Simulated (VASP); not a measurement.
Here is a VASP 6.6.1 calculation.

Contents of INCAR:

```
SYSTEM = Ni
PREC = Accurate
ENCUT = 520
EDIFF = 1E-6
ISMEAR = -1
SIGMA = 0.06122561905347299
LREAL = .False.
LASPH = .True.
NELM = 100
ALGO = Normal
ISIF = 2
LWAVE = .False.
LCHARG = .False.
GGA = PE
NBANDS = 11
```

File KPOINTS:

```
Automatic mesh
0
Gamma
  53 53 53
  0 0 0
```

Contents of POSCAR:

```
Ni
1.0
    0.0000000000      1.7206339373      1.7206339373
    1.7206339373      0.0000000000      1.7206339373
    1.7206339373      1.7206339373      0.0000000000
Ni
1
Direct
    0.0000000000      0.0000000000      0.0000000000
```

Potentials or basis: VASP PAW PBE potentials, release 64 (Ni).

Launch:

```console
$ cat potpaw_PBE.64/Ni/POTCAR > POTCAR
$ mpirun -np 1 vasp_std > vasp.out
```

Estimate the pressure.

14.3 GPa.

Predict the band gap on the k mesh.

zero (bands 5 and 6 overlap by 1.07 eV).

Caveat: the cell stands under pressure; the run has no spin polarisation. Spin polarisation is off, so any magnetic state and its effect on volume and gap are missing.

Cost: the PBE single point behind this needed 4 min of wall time on one MPI rank of AMD EPYC 7R13 (Zen 3). The host was shared with other jobs.
